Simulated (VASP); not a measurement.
# AgPt4 in VASP: single point with PBE

Aim: the single point of AgPt4 with PBE.

All numbers are computed with VASP 6.6.1; they aren't measurements. Logs are shortened: lines on timing, memory, paths and dates and some standing lists are left out, and cuts for length are marked.

**1. The cell of the first run**

The cell holds a slab with vacuum, 5 atoms: a = 2.775 Å, b = 2.775 Å, c = 26.062 Å, α = 90.00°, β = 90.00°, γ = 60.00°.

**2. Single point, PBE**

File INCAR:

```
PREC     = Accurate       # precision mode
ENCUT    = 400            # plane-wave cutoff, eV
EDIFF    = 1E-6           # SCF threshold, eV
ISMEAR   = 0              # smearing method
SIGMA    = 0.1            # smearing width, eV
LREAL    = F              # projectors in reciprocal space
LASPH    = T              # aspherical terms in the spheres
NELM     = 120            # most SCF steps
ALGO     = Normal         # electronic algorithm
ISIF     = 2              # what is computed and relaxed
LWAVE    = F              # write WAVECAR
LCHARG   = T              # write CHGCAR
LDIPOL   = T            
IDIPOL   = 3            
DIPOL    = 0.5 0.5 0.500
GGA      = PE             # functional
LELF     = T              # ELF
LVHAR    = T            
LVACPOTAV= T            
NBANDS   = 34             # bands
GGA_COMPAT= F            
NELMDL   = -8
```

File KPOINTS:

```
regular mesh
0
Gamma
  10 10 1
```

File POSCAR:

```
AgPt4
1.0
    2.7746870094      0.0000000000      0.0000000000
    1.3873435047      2.4029494377      0.0000000000
    0.0000000000      0.0000000000     26.0620898252
Pt Ag
4 1
Direct
    0.0000000000      0.0000000000      0.3197816456
    0.3333333333      0.3333333333      0.4098915182
    0.6666666667      0.6666666667      0.4989673936
    0.0000000000      0.0000000000      0.5892135704
    0.3333333333      0.3333333333      0.6821458721
```

Potentials or basis: VASP PAW PBE potentials, release 64 (Pt, Ag).

Run with:

```bash
> cat potpaw_PBE.64/Pt/POTCAR potpaw_PBE.64/Ag/POTCAR > POTCAR
> mpirun -np 1 vasp_std > vasp.out
```

OUTCAR:

```text
PREC = Accurate
   ENCUT = 400
   EDIFF = 1E-6
   ISMEAR = 0
   LREAL = F
   LASPH = T
   NELM = 120
   ISIF = 2
   GGA = PE
   NELMDL = -8

 ion  position               nearest neighbor table
   1  0.000  0.000  0.320-   2 2.84   2 2.84   2 2.84
   2  0.333  0.333  0.410-   3 2.82   3 2.82   3 2.82   1 2.84   1 2.84   1 2.84
   3  0.667  0.667  0.499-   2 2.82   2 2.82   2 2.82   4 2.85   4 2.85   4 2.85
   4  0.000  0.000  0.589-   3 2.85   3 2.85   3 2.85   5 2.90   5 2.90   5 2.90
   5  0.333  0.333  0.682-   4 2.90   4 2.90   4 2.90

  LATTYP: Found a hexagonal cell.
 ALAT       =     2.7746870094
 C/A-ratio  =     9.3928034898

  Lattice vectors:

 A1 = (  -1.3873435047,  -2.4029494377,   0.0000000000)
 A2 = (   2.7746870094,   0.0000000000,   0.0000000000)
 A3 = (   0.0000000000,   0.0000000000,  26.0620898252)

Analysis of symmetry for initial positions (statically):
=====================================================================
 Subroutine PRICEL returns:
 Original cell was already a primitive cell.

 Routine SETGRP: Setting up the symmetry group for a
 hexagonal supercell.

 Subroutine GETGRP returns: Found  6 space group operations
 (whereof  6 operations were pure point group operations)
 out of a pool of 24 trial point group operations.

The static configuration has the point symmetry C_3v.

Analysis of symmetry for dynamics (positions and initial velocities):
=====================================================================
 Subroutine PRICEL returns:
 Original cell was already a primitive cell.

 Routine SETGRP: Setting up the symmetry group for a
 hexagonal supercell.

 Subroutine GETGRP returns: Found  6 space group operations
 (whereof  6 operations were pure point group operations)
 out of a pool of 24 trial point group operations.

The dynamic configuration has the point symmetry C_3v.

 Subroutine INISYM returns: Found  6 space group operations
 (whereof  6 operations are pure point group operations),
 and found     1 'primitive' translations

----------------------------------------------------------------------------------------

                                     Primitive cell

  volume of cell :     173.7672

  direct lattice vectors                    reciprocal lattice vectors
     2.774687009  0.000000000  0.000000000     0.360401010 -0.208077620  0.000000000
     1.387343505  2.402949438  0.000000000     0.000000000  0.416155240  0.000000000
     0.000000000  0.000000000 26.062089825     0.000000000  0.000000000  0.038369908

  length of vectors
     2.774687009  2.774687009 26.062089825     0.416155240  0.416155240  0.038369908

  position of ions in fractional coordinates (direct lattice)
     0.000000000  0.000000000  0.319781646
     0.333333333  0.333333333  0.409891518
     0.666666667  0.666666667  0.498967394
     0.000000000  0.000000000  0.589213570
     0.333333333  0.333333333  0.682145872

  ion indices of the primitive-cell ions
   primitive index   ion index
                 1           1
                 2           2
                 3           3
                 4           4
                 5           5

----------------------------------------------------------------------------------------

 KPOINTS: regular mesh

Automatic generation of k-mesh.
 Grid dimensions read from file:
 generate k-points for:   10   10    1

 Generating k-lattice:

  Cartesian coordinates                     Fractional coordinates (reciprocal lattice)
     0.036040101 -0.020807762  0.000000000     0.100000000  0.000000000  0.000000000
     0.000000000  0.041615524  0.000000000     0.000000000  0.100000000  0.000000000
     0.000000000  0.000000000  0.038369908     0.000000000  0.000000000  1.000000000

  Length of vectors
     0.041615524  0.041615524  0.038369908

  Shift w.r.t. Gamma in fractional coordinates (k-lattice)
     0.000000000  0.000000000  0.000000000

 Subroutine IBZKPT returns following result:
 ===========================================

 Found     14 irreducible k-points:

 Following reciprocal coordinates:
            Coordinates               Weight
  0.000000  0.000000  0.000000      1.000000
  0.100000  0.000000  0.000000      6.000000
  0.200000  0.000000  0.000000      6.000000
  0.300000  0.000000  0.000000      6.000000
  0.400000  0.000000  0.000000      6.000000
  0.500000  0.000000  0.000000      3.000000
  0.200000  0.100000  0.000000      6.000000
  0.300000  0.100000  0.000000     12.000000
  0.400000  0.100000  0.000000     12.000000
  0.500000  0.100000  0.000000     12.000000
  0.400000  0.200000  0.000000      6.000000
  0.500000  0.200000  0.000000     12.000000
 -0.400000  0.200000  0.000000      6.000000
 -0.400000  0.300000  0.000000      6.000000
   k-points           NKPTS =     14   k-points in BZ     NKDIM =     14   number of bands    NBANDS=     34
   number of dos      NEDOS =    301   number of ions     NIONS =      5
   total plane-waves  NPLWV =  58320
   dimension x,y,z NGX =    18 NGY =   18 NGZ =  180
   dimension x,y,z NGXF=    36 NGYF=   36 NGZF=  360
   ions per type =               4   1
   NGX,Y,Z   is equivalent  to a cutoff of  10.78, 10.78, 11.48 a.u.
   NGXF,Y,Z  is equivalent  to a cutoff of  21.57, 21.57, 22.96 a.u.
 SYSTEM =  unknown system
   PREC   = accura    normal or accurate (medium, high low for compatibility)
   ISTART =      0    job   : 0-new  1-cont  2-samecut
   ICHARG =      2    charge: 1-file 2-atom 10-const
   ISPIN  =      1    spin polarized calculation?
   LNONCOLLINEAR =      F non collinear calculations
   LSORBIT =      F    spin-orbit coupling
   LASPH  =      T    aspherical Exc in radial PAW
   ENCUT  =  400.0 eV  29.40 Ry    5.42 a.u.   4.52  4.52 42.50*2*pi/ulx,y,z
   NELM   =    120;   NELMIN=  2; NELMDL= -8     # of ELM steps
   EDIFF  = 0.1E-05   stopping-criterion for ELM
   LREAL  =      F    real-space projection
   EDIFFG = 0.1E-04   stopping-criterion for IOM
   NSW    =      0    number of steps for IOM
   IBRION =     -1    ionic relax: 0-MD 1-quasi-New 2-CG
   NFREE  =      0    steps in history (QN), initial steepest desc. (CG)
   ISIF   =      2    stress and relaxation
   ISYM   =      2    0-nonsym 1-usesym 2-fastsym
   POTIM  = 0.5000    time-step for ionic-motion
   TEBEG  =    0.0;   TEEND  =   0.0 temperature during run
   PSTRESS=    0.0 pullay stress
   NELECT =      51.0000    total number of electrons
   NUPDOWN=      -1.0000    fix difference up-down
   EMIN   =  10.00;   EMAX   =-10.00  energy-range for DOS
   EFERMI =   0.00;   METHOD = LEGACY
   ISMEAR =     0;   SIGMA  =   0.10  broadening in eV -4-tet -1-fermi 0-gaus
   EFERMI_NEDOS =   21; number of points for ismear=-14 and -15
   IALGO  =     38    algorithm
   IMIX   =      4    mixing-type and parameters
     AMIX     =   0.40;   BMIX     =  1.00
     AMIX_MAG =   1.60;   BMIX_MAG =  1.00
  volume/ion in A,a.u.               =      34.75       234.53
  Fermi-wavevector in a.u.,A,eV,Ry     =   1.087950  2.055927 16.104334  1.183635
  Thomas-Fermi vector in A             =   2.224121
   LORBIT       =      0    0 simple, 1 ext, 2 COOP (PROOUT), +10 PAW based schemes
   GGA     = PE    functional components
   LHFCALC =     F    Hartree Fock is set to
   AEXX    =    0.0000 exact exchange contribution
   IVDW    =     0    specifies the selected vdW correction
   LEPSILON=     F    determine dielectric tensor
   LRPA    =     F    only Hartree local field effects (RPA)
 non-spin polarized calculation
 Gauss-broadening in eV      SIGMA  =   0.10
  energy-cutoff  :      400.00
  volume of cell :      173.77
 maximum number of plane-waves:      3203
   NGX =  9   NGY =  9   NGZ = 85

 dipolmoment           0.000000      0.000000      0.003194 electrons x Angstroem

 number of electron      51.0000003 magnetization

 dipolmoment           0.000000      0.000000     -0.036184 electrons x Angstroem

 Free energy of the ion-electron system (eV)
  ---------------------------------------------------
  ext. energy  EPLUGINS =         0.00000000
  ---------------------------------------------------
  free energy    TOTEN  =       -26.15059267 eV

  energy without entropy =      -26.10811653  energy(sigma->0) =      -26.12935460

 E-fermi :   1.7833     XC(G=0):  -6.6063

 val. band max:        1.7764911416   @ k =   0.5000   0.1000   0.0000
 cond. band min:       1.8392676676   @ k =   0.4000   0.0000   0.0000
 fundamental gap:      0.0627765259
 Fermi energy:         1.7832632461

 k-point     1 :       0.0000    0.0000    0.0000
  band No.  band energies     occupation
      1      -7.6340      2.00000
      2      -6.5831      2.00000
      3      -5.5920      2.00000
      4      -5.1604      2.00000
      5      -4.5738      2.00000
      6      -2.6291      2.00000
[... 26 lines left out ...]
     33       7.2303      0.00000
     34       7.3512      0.00000

 k-point     2 :       0.1000    0.0000    0.0000
  band No.  band energies     occupation
      1      -7.2852      2.00000
      2      -6.2426      2.00000
      3      -5.2489      2.00000
      4      -4.8237      2.00000
      5      -4.3087      2.00000
      6      -2.7401      2.00000
[... 26 lines left out ...]
     33       7.4942      0.00000
     34       7.5280      0.00000

 k-point     3 :       0.2000    0.0000    0.0000
  band No.  band energies     occupation
      1      -6.3478      2.00000
      2      -5.3844      2.00000
      3      -4.4577      2.00000
      4      -4.0447      2.00000
      5      -3.7949      2.00000
      6      -2.9443      2.00000
[... 26 lines left out ...]
     33       8.0579      0.00000
     34       8.2940      0.00000
[... 334 lines left out ...]
 k-point    13 :      -0.4000    0.2000    0.0000
  band No.  band energies     occupation
      1      -4.0149      2.00000
      2      -3.9833      2.00000
      3      -3.6409      2.00000
      4      -3.5397      2.00000
      5      -3.4756      2.00000
      6      -3.2538      2.00000
[... 26 lines left out ...]
     33       8.4477      0.00000
     34       9.3756      0.00000

 k-point    14 :      -0.4000    0.3000    0.0000
  band No.  band energies     occupation
      1      -3.6151      2.00000
      2      -3.5482      2.00000
      3      -3.3212      2.00000
      4      -3.2540      2.00000
      5      -3.0901      2.00000
      6      -2.8523      2.00000
[... 26 lines left out ...]
     33       8.8138      0.00000
     34       9.4083      0.00000

------------------------ aborting loop because EDIFF is reached ----------------------------------------

  FORCE on cell =-STRESS in cart. coord.  units (eV):
  Direction    XX          YY          ZZ          XY          YZ          ZX
  --------------------------------------------------------------------------------------
  -------------------------------------------------------------------------------------
  Total       -0.8303667     -0.8303667     -0.2534378      0.0000000     -0.0000000      0.0000000
  in kB       -7.6561890     -7.6561890     -2.3367601      0.0000000     -0.0000000      0.0000000
  external PRESSURE =      -5.8830460 kB  Pullay stress =       0.0000000 kB

 VOLUME and BASIS-vectors are now :
 -----------------------------------------------------------------------------
  energy-cutoff  :      400.00
  volume of cell :      173.77
      direct lattice vectors                 reciprocal lattice vectors
     2.774687009  0.000000000  0.000000000     0.360401010 -0.208077620  0.000000000
     1.387343505  2.402949438  0.000000000     0.000000000  0.416155240  0.000000000
     0.000000000  0.000000000 26.062089825     0.000000000  0.000000000  0.038369908

 POSITION                                       TOTAL-FORCE (eV/Angst)
 -----------------------------------------------------------------------------------
      0.00000      0.00000      8.33418        -0.000000     -0.000000      0.021480
      1.38734      0.80098     10.68263        -0.000000      0.000000     -0.002648
      2.77469      1.60197     13.00413        -0.000000     -0.000000     -0.001608
      0.00000      0.00000     15.35614        -0.000000      0.000000     -0.009428
      1.38734      0.80098     17.77815         0.000000      0.000000     -0.007795
 -----------------------------------------------------------------------------------
    total drift:                               -0.000000     -0.000000     -0.000009

  FREE ENERGIE OF THE ION-ELECTRON SYSTEM (eV)
  ---------------------------------------------------
  free  energy   TOTEN  =       -26.1505926739 eV

  energy  without entropy=      -26.1081165286  energy(sigma->0) =      -26.12935460

 vacuum level on the upper side and lower side of the slab         6.478         7.464
```

It took 3.4 min on 1 thread of Intel Xeon (Emerald Rapids), shared host; peak memory 0.25 GiB.

Results:

* Free energy: -26.1506 eV
* Largest force: 0.021 eV/Å
* Band gap on the k mesh: zero (an odd number of electrons rules out a gap without spin polarisation)

Forces on the atoms (eV/Å):
```
Pt   0.000  0.000  0.021
Pt   0.000  0.000 -0.003
Pt   0.000  0.000 -0.002
Pt   0.000  0.000 -0.009
Ag   0.000  0.000 -0.008
```

Caveat: spin-orbit coupling is left out, which moves the levels of the heavy elements.

The gap in the log of VASP goes by the Fermi energy; the results here count the filled bands.